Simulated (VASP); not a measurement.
# Al15CN16 (a cell with a defect) in VASP: further runs

The runs below take Al15CN16 (a cell with a defect) through single point, with PBE.

Program: VASP 6.6.1. These are calculated values, not measurements. Logs are shortened: lines on timing, memory, paths and dates and some standing lists are left out, and cuts for length are marked.

### Step 1. The cell of the first run

The cell holds a defect, 32 atoms: a = 6.260 Å, b = 6.260 Å, c = 10.035 Å, α = 90.00°, β = 90.00°, γ = 120.00°.

### Step 2. Single point, PBE

INCAR reads:

```
SYSTEM = Al15CN16
ALGO = Normal ; EDIFF = 1E-6
ENCUT = 520 ; GGA = PE
GGA_COMPAT = .False. ; ISIF = 2
ISMEAR = 0 ; LASPH = .True.
LCHARG = .True. ; LELF = .True.
LREAL = Auto ; LVHAR = .True.
LWAVE = .False. ; NBANDS = 86
NELECT = 130.0 ; NELM = 120
PREC = Accurate ; SIGMA = 0.01
```

KPOINTS reads:

```
Automatic mesh
0
Gamma
  1 1 1
  0.25 0.25 0.25
```

POSCAR reads:

```
Al15CN16
1.0
    6.2595139092      0.0000000618      0.0000000000
   -3.1297570081      5.4208980298      0.0000000000
    0.0000000000      0.0000000000     10.0348065900
Al C N
15 1 16
Direct
    0.3443453673      0.1568368848      0.2492502224
    0.3176655253      0.1821750087      0.7375268540
    0.1628090089      0.3380233111      1.0040095518
    0.3274482041      0.6627560283      0.2639958780
    0.1663651849      0.8248097038      0.4992216665
    0.3230538285      0.6780606907      0.7464312143
    0.1612160645      0.8379999567      0.9964426592
    0.8388917830      0.1739585151      0.2638135645
    0.6759450758      0.3343184945      0.4990891253
    0.8216319988      0.1769445100      0.7466287811
    0.6626208387      0.3393664436      0.9965418948
    0.8328754230      0.6681078729      0.2483100136
    0.6629751131      0.8366255311      0.5003392913
    0.8237694484      0.6765499509      0.7488495987
    0.6601497081      0.8402992687      1.0032841456
    0.1648557597      0.3327133814      0.5176811947
    0.4179358453      0.0826540215      0.4110921882
    0.1731278464      0.3290648690      0.1942352646
    0.3254912530      0.1751714133      0.9339371292
    0.1487875785      0.3505461996      0.6784468889
    0.2976265017      0.6051085974      0.4593202856
    0.1617804542      0.8228114940      0.1832920486
    0.3270856515      0.6715230512      0.9374576229
    0.1572247826      0.8444383892      0.6888658249
    0.8949894467      0.2035825922      0.4593304460
    0.6783120422      0.3390410700      0.1833461798
    0.8293021016      0.1734338280      0.9375342268
    0.6554664058      0.3430172163      0.6886953464
    0.8313256434      0.6690348865      0.4383737204
    0.6650983374      0.8367060945      0.1958899356
    0.8248175958      0.6753857183      0.9381566939
    0.6584708924      0.8417792664      0.6902581493
```

Potentials or basis: VASP PAW PBE potentials, release 64 (Al, C, N).

Run with:

```
$ cat potpaw_PBE.64/Al/POTCAR potpaw_PBE.64/C/POTCAR potpaw_PBE.64/N/POTCAR > POTCAR
$ mpirun -np 1 vasp_std > vasp.out
```

OUTCAR:

```text
SYSTEM = Al15CN16
   EDIFF = 1E-6
   ENCUT = 520
   GGA = PE
   ISIF = 2
   ISMEAR = 0
   LASPH = .True.
   LREAL = Auto
   NELECT = 130.0
   NELM = 120
   PREC = Accurate

 ion  position               nearest neighbor table
   1  0.344  0.157  0.249-  17 1.81  26 1.93  22 1.93  18 1.94   4 3.04   8 3.05  11 3.07   7 3.07
                             9 3.09   5 3.09  12 3.13  12 3.13   3 3.15   8 3.22   4 3.22
   2  0.318  0.182  0.738-  24 1.90  28 1.90  20 1.92  19 1.97   5 3.08   9 3.09   6 3.09  10 3.09
                            14 3.13  14 3.13   3 3.16  10 3.17   6 3.17   7 3.20  11 3.20
   3  0.163  0.338  0.004-  19 1.90  18 1.91  27 1.93  23 1.93  11 3.13   7 3.13  15 3.13  15 3.13
                             7 3.14  11 3.14   8 3.14   4 3.15   1 3.15   2 3.16   6 3.18  10 3.18
   4  0.327  0.663  0.264-  18 1.94  22 1.94  30 1.95  21 1.98   5 2.94  13 2.99   1 3.04   8 3.06
                            12 3.12   3 3.15  12 3.15  15 3.18   8 3.20   1 3.22   7 3.26
   5  0.166  0.825  0.499-  17 1.82  24 1.91  29 1.92  21 1.96   4 2.94   6 2.98   9 3.07  13 3.07
                             2 3.08   1 3.09  12 3.10  14 3.12  13 3.19   9 3.19
   6  0.323  0.678  0.746-  24 1.89  20 1.90  32 1.90  23 1.92   5 2.98   7 3.06  13 3.08   2 3.09
                            14 3.12  10 3.12  10 3.14  14 3.14  15 3.16   2 3.17   3 3.18
   7  0.161  0.838  0.996-  22 1.88  23 1.90  31 1.92  19 1.93   6 3.06   1 3.07  14 3.09  12 3.09
                            15 3.12  11 3.12   3 3.13   3 3.14  11 3.14  15 3.14   2 3.20   4 3.26
   8  0.839  0.174  0.264-  26 1.94  18 1.94  30 1.95  25 1.99   9 2.94  13 3.00   1 3.05   4 3.06
                            12 3.12   3 3.14  12 3.15  15 3.18   4 3.20   1 3.22  11 3.26
   9  0.676  0.334  0.499-  17 1.82  28 1.91  29 1.92  25 1.96   8 2.94  10 2.98   5 3.07  13 3.08
                             1 3.09   2 3.09  12 3.10  14 3.12  13 3.19   5 3.19
  10  0.822  0.177  0.747-  28 1.89  20 1.90  32 1.90  27 1.92   9 2.98  11 3.05  13 3.08   2 3.09
                            14 3.12   6 3.12   6 3.14  14 3.14  15 3.16   2 3.17   3 3.18
  11  0.663  0.339  0.997-  26 1.88  27 1.90  31 1.91  19 1.93  10 3.05   1 3.07  14 3.09  12 3.09
                            15 3.12   7 3.12   3 3.13   3 3.14   7 3.14  15 3.14   2 3.20   8 3.26
  12  0.833  0.668  0.248-  30 1.90  22 1.90  26 1.90  29 1.91  15 3.09   7 3.09  11 3.09   9 3.10
                             5 3.10   8 3.12   4 3.12  13 3.12   1 3.13   1 3.13   4 3.15   8 3.15
  13  0.663  0.837  0.500-  32 1.91  29 1.92  21 2.05  25 2.05   4 2.99   8 3.00  14 3.04   5 3.07
                             9 3.08   6 3.08  10 3.08  12 3.12   9 3.19   5 3.19
  14  0.824  0.677  0.749-  32 1.89  31 1.90  24 1.91  28 1.91  13 3.04  11 3.09   7 3.09  15 3.11
                             6 3.12  10 3.12   9 3.12   5 3.12   2 3.13   2 3.13  10 3.14   6 3.14
  15  0.660  0.840  0.003-  31 1.90  23 1.92  27 1.92  30 1.93  12 3.09  14 3.11   7 3.12  11 3.12
                             3 3.13   3 3.13  11 3.14   7 3.14  10 3.16   6 3.16   4 3.18   8 3.18
  16  0.165  0.333  0.518-  25 1.58  21 1.59  20 1.62
  17  0.418  0.083  0.411-   1 1.81   5 1.82   9 1.82
  18  0.173  0.329  0.194-   3 1.91   4 1.94   1 1.94   8 1.94
  19  0.325  0.175  0.934-   3 1.90   7 1.93  11 1.93   2 1.97
  20  0.149  0.351  0.678-  16 1.62  10 1.90   6 1.90   2 1.92
  21  0.298  0.605  0.459-  16 1.59   5 1.96   4 1.98  13 2.05
  22  0.162  0.823  0.183-   7 1.88  12 1.90   1 1.93   4 1.94
  23  0.327  0.672  0.937-   7 1.90   6 1.92  15 1.92   3 1.93
  24  0.157  0.844  0.689-   6 1.89   2 1.90  14 1.91   5 1.91
  25  0.895  0.204  0.459-  16 1.58   9 1.96   8 1.99  13 2.05
  26  0.678  0.339  0.183-  11 1.88  12 1.90   1 1.93   8 1.94
  27  0.829  0.173  0.938-  11 1.90  10 1.92  15 1.92   3 1.93
  28  0.655  0.343  0.689-  10 1.89   2 1.90  14 1.91   9 1.91
  29  0.831  0.669  0.438-  12 1.91   9 1.92   5 1.92  13 1.92
  30  0.665  0.837  0.196-  12 1.90  15 1.93   8 1.95   4 1.95
  31  0.825  0.675  0.938-  14 1.90  15 1.90  11 1.91   7 1.92
  32  0.658  0.842  0.690-  14 1.89  10 1.90   6 1.90  13 1.91

  LATTYP: Found a hexagonal cell.
 ALAT       =     6.2595139092
 C/A-ratio  =     1.6031287310

  Lattice vectors:

 A1 = (   6.2595139092,   0.0000000618,   0.0000000000)
 A2 = (  -3.1297570081,   5.4208980298,   0.0000000000)
 A3 = (   0.0000000000,   0.0000000000,  10.0348065900)

Analysis of symmetry for initial positions (statically):
=====================================================================
 Subroutine PRICEL returns:
 Original cell was already a primitive cell.

 Routine SETGRP: Setting up the symmetry group for a
 hexagonal supercell.

 Subroutine GETGRP returns: Found  1 space group operations
 (whereof  1 operations were pure point group operations)
 out of a pool of 24 trial point group operations.

The static configuration has the point symmetry C_1 .

Analysis of symmetry for dynamics (positions and initial velocities):
=====================================================================
 Subroutine PRICEL returns:
 Original cell was already a primitive cell.

 Routine SETGRP: Setting up the symmetry group for a
 hexagonal supercell.
[... 111 lines left out ...]

  Shift w.r.t. Gamma in fractional coordinates (k-lattice)
     0.250000000  0.250000000  0.250000000

 Subroutine IBZKPT returns following result:
 ===========================================

 Found      6 irreducible k-points:

 Following reciprocal coordinates:
            Coordinates               Weight
  0.250000  0.250000  0.250000      2.000000
 -0.250000  0.500000  0.250000      2.000000
  0.500000  0.250000  0.250000      2.000000
 -0.250000 -0.250000  0.250000      2.000000
  0.250000  0.500000  0.250000      2.000000
  0.500000 -0.250000  0.250000      2.000000
   k-points           NKPTS =      6   k-points in BZ     NKDIM =      6   number of bands    NBANDS=     86
   number of dos      NEDOS =    301   number of ions     NIONS =     32
   total plane-waves  NPLWV = 184320
   dimension x,y,z NGX =    48 NGY =   48 NGZ =   80
   dimension x,y,z NGXF=    96 NGYF=   96 NGZF=  160
   ions per type =              15   1  16
   NGX,Y,Z   is equivalent  to a cutoff of  12.75, 12.75, 13.25 a.u.
   NGXF,Y,Z  is equivalent  to a cutoff of  25.50, 25.50, 26.51 a.u.
 SYSTEM =  Al15CN16
   PREC   = accura    normal or accurate (medium, high low for compatibility)
   ISTART =      0    job   : 0-new  1-cont  2-samecut
   ICHARG =      2    charge: 1-file 2-atom 10-const
   ISPIN  =      1    spin polarized calculation?
   LNONCOLLINEAR =      F non collinear calculations
   LSORBIT =      F    spin-orbit coupling
   LASPH  =      T    aspherical Exc in radial PAW
   ENCUT  =  520.0 eV  38.22 Ry    6.18 a.u.  11.64 11.64 18.66*2*pi/ulx,y,z
   NELM   =    120;   NELMIN=  2; NELMDL= -5     # of ELM steps
   EDIFF  = 0.1E-05   stopping-criterion for ELM
   LREAL  =      T    real-space projection
   EDIFFG = 0.1E-04   stopping-criterion for IOM
   NSW    =      0    number of steps for IOM
   IBRION =     -1    ionic relax: 0-MD 1-quasi-New 2-CG
   NFREE  =      0    steps in history (QN), initial steepest desc. (CG)
   ISIF   =      2    stress and relaxation
   ISYM   =      2    0-nonsym 1-usesym 2-fastsym
   POTIM  = 0.5000    time-step for ionic-motion
   TEBEG  =    0.0;   TEEND  =   0.0 temperature during run
   PSTRESS=    0.0 pullay stress
   NELECT =     130.0000    total number of electrons
   NUPDOWN=      -1.0000    fix difference up-down
   EMIN   =  10.00;   EMAX   =-10.00  energy-range for DOS
   EFERMI =   0.00;   METHOD = LEGACY
   ISMEAR =     0;   SIGMA  =   0.01  broadening in eV -4-tet -1-fermi 0-gaus
   EFERMI_NEDOS =   21; number of points for ismear=-14 and -15
   IALGO  =     38    algorithm
   IMIX   =      4    mixing-type and parameters
     AMIX     =   0.40;   BMIX     =  1.00
     AMIX_MAG =   1.60;   BMIX_MAG =  1.00
  volume/ion in A,a.u.               =      10.64        71.81
  Fermi-wavevector in a.u.,A,eV,Ry     =   1.187633  2.244301 19.190645  1.410473
  Thomas-Fermi vector in A             =   2.323780
   LORBIT       =      0    0 simple, 1 ext, 2 COOP (PROOUT), +10 PAW based schemes
   GGA     = PE    functional components
   LHFCALC =     F    Hartree Fock is set to
   AEXX    =    0.0000 exact exchange contribution
   IVDW    =     0    specifies the selected vdW correction
   LEPSILON=     F    determine dielectric tensor
   LRPA    =     F    only Hartree local field effects (RPA)
 non-spin polarized calculation
 Gauss-broadening in eV      SIGMA  =   0.01
  energy-cutoff  :      520.00
  volume of cell :      340.50
 maximum number of plane-waves:      9148
 NGX is ok and might be reduce to    48

 number of electron     129.9999999 magnetization

 Free energy of the ion-electron system (eV)
  ---------------------------------------------------
  ext. energy  EPLUGINS =         0.00000000
  ---------------------------------------------------
  free energy    TOTEN  =      -229.84591724 eV

  energy without entropy =     -229.84591724  energy(sigma->0) =     -229.84591724

 E-fermi :   8.6731     XC(G=0): -10.8569

 val. band max:        8.6199218688   @ k =  -0.2500   0.5000   0.2500
 cond. band min:      10.8406534522   @ k =   0.5000  -0.2500   0.2500
 fundamental gap:      2.2207315834
 Fermi energy:         8.6730664560

 k-point     1 :       0.2500    0.2500    0.2500
  band No.  band energies     occupation
      1      -9.6842      2.00000
      2      -8.7657      2.00000
      3      -8.3659      2.00000
      4      -8.2355      2.00000
      5      -8.0625      2.00000
      6      -7.8440      2.00000
[... 469 lines left out ...]
     76      12.5914      0.00000
     77      12.7063      0.00000
 [bands above 77 left out]

------------------------ aborting loop because EDIFF is reached ----------------------------------------

  FORCE on cell =-STRESS in cart. coord.  units (eV):
  Direction    XX          YY          ZZ          XY          YZ          ZX
  --------------------------------------------------------------------------------------
  -------------------------------------------------------------------------------------
  Total        0.6185165     -3.2338729      6.5101079     -3.1247514      2.9875400     -5.2130502
  in kB        2.9103220    -15.2164267     30.6321805    -14.7029743     14.0573501    -24.5291010
  external PRESSURE =       6.1086919 kB  Pullay stress =       0.0000000 kB

 VOLUME and BASIS-vectors are now :
 -----------------------------------------------------------------------------
  energy-cutoff  :      520.00
  volume of cell :      340.50
      direct lattice vectors                 reciprocal lattice vectors
     6.259513909  0.000000062  0.000000000     0.159756813  0.092235641  0.000000000
    -3.129757008  5.420898030  0.000000000    -0.000000002  0.184471279  0.000000000
     0.000000000  0.000000000 10.034806590     0.000000000  0.000000000  0.099653141

 POSITION                                       TOTAL-FORCE (eV/Angst)
 -----------------------------------------------------------------------------------
      1.66457      0.85020      2.50118         0.082107     -0.055882     -0.074623
      1.41827      0.98755      7.40094         0.123933     -0.058606      0.026642
     -0.03883      1.83239      0.04024        -0.108078      0.066521      0.025899
     -0.02460      3.59273      2.64915         0.124595     -0.020850      0.059508
     -1.54009      4.47121      5.00959        -0.044119     -0.030675      0.001298
     -0.10001      3.67570      7.49029         0.118458     -0.058404     -0.015015
[... 24 lines left out ...]
      3.04916      3.66120      9.41422         0.169850     -0.080332     -0.027574
      1.48714      4.56320      6.92661        -0.168681      0.088224     -0.018978
 -----------------------------------------------------------------------------------
    total drift:                               -0.012924      0.008511     -0.005389

  FREE ENERGIE OF THE ION-ELECTRON SYSTEM (eV)
  ---------------------------------------------------
  free  energy   TOTEN  =      -229.8459172433 eV

  energy  without entropy=     -229.8459172433  energy(sigma->0) =     -229.84591724
```

Run time: 8 min. Hardware: 1 thread of Intel Xeon (Emerald Rapids), shared host; peak memory 0.48 GiB.

What came out:

- Free energy: -229.8459 eV
- Largest force: 0.478 eV/Å

Forces on the atoms (eV/Å):
```
Al   0.082 -0.056 -0.075
Al   0.124 -0.059  0.027
Al  -0.108  0.067  0.026
Al   0.125 -0.021  0.060
Al  -0.044 -0.031  0.001
Al   0.118 -0.058 -0.015
Al  -0.116  0.048 -0.019
Al   0.087 -0.095  0.069
Al  -0.015  0.040  0.021
Al   0.107 -0.066 -0.022
Al  -0.088  0.061 -0.029
Al   0.090 -0.052  0.004
Al  -0.163  0.114 -0.119
Al   0.093 -0.068 -0.013
Al  -0.104  0.068  0.043
C   -0.321  0.273 -0.226
N    0.386 -0.229  0.132
N   -0.110  0.025 -0.069
N    0.169 -0.102 -0.006
N   -0.040  0.030 -0.061
N    0.008 -0.119  0.079
N   -0.092  0.112  0.123
N    0.145 -0.114 -0.039
N   -0.154  0.083  0.020
N    0.127 -0.015  0.076
N   -0.148  0.045  0.122
N    0.140 -0.065 -0.033
N   -0.142  0.089  0.038
N    0.011  0.018  0.089
N   -0.169  0.069 -0.158
N    0.170 -0.080 -0.028
N   -0.169  0.088 -0.019
```

Levels at points of the mesh, in eV from the Fermi level:
| k point | band 63 | band 64 | band 65 | band 66 | band 67 | band 68 |
| --- | --- | --- | --- | --- | --- | --- |
| (0.25, 0.25, 0.25) | -3.14 | -2.65 | -0.06 | 2.34 | 2.55 | 2.72 |

Caveat: the k points lie up to 0.58 Å⁻¹ apart; the cell carries a net charge on a neutralising background, which shifts energy and pressure; the cell is charged against a uniform background, so pressure and absolute levels hang on convention.

(Continued in part 2 of 2.)
